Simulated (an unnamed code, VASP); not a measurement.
BN in VASP and in the unnamed code

```
B N
1.0
     2.48884    0.00000    0.00000
    -1.24442    2.15540    0.00000
     0.00000    0.00000    6.53243
B N
2 2
Direct
  0.33333 0.66667 0.25000
  0.66667 0.33333 0.75000
  0.33333 0.66667 0.75000
  0.66667 0.33333 0.25000
```

Alike in both runs: task relaxation of cell and atoms; functional LDA; k mesh 12 × 12 × 4; occupations gaussian, width 0.02 eV; no spin polarisation.

```csv
,VASP,unnamed code
version,VASP 6.6.1,unnamed code
potentials or method,"VASP PAW LDA potentials, release 64 (B, N), cutoff 600 eV","scalar-relativistic, plane waves, PAW"
valence electrons in the cell,16,16
```

VASP gave:

| Quantity | Value |
| --- | --- |
| gap on the k mesh at the Fermi level, each at its own relaxed structure (eV) | 4.03 |
| relaxed volume (Å³/atom) | 8.64 |
| relaxed cell length with the largest relative difference (Å) | 6.436 |

Task: Estimate the unnamed code's values.

Result: gap on the k mesh at the Fermi level, each at its own relaxed structure (eV): 4.07; relaxed volume (Å³/atom): 8.71; relaxed cell length with the largest relative difference (Å): 6.494.

LDA's correlation is that of Perdew and Zunger in VASP and of Perdew and Wang (1992) in the unnamed code.

Run times:

|  | VASP | unnamed code |
| --- | --- | --- |
| wall time | not given | 5.2 s |
| run on | 1 core | 2 threads |
| processor | Intel Xeon Platinum 8488C (Sapphire Rapids) | Intel Xeon Platinum 8375C (Ice Lake) |
| launch command | `mpirun -np 1 vasp_std > vasp.out` | `dft run input.yaml --threads 2 --pin off --max-ram 6144MiB --backend cpu --events-out ev --progress --plain --runs-dir out` |

Each run was timed once on a host shared with other jobs, which can slow it. The unnamed code's time covers its whole relaxation, of 6 steps. The unnamed code was a development build. These times show the scale of the cost.
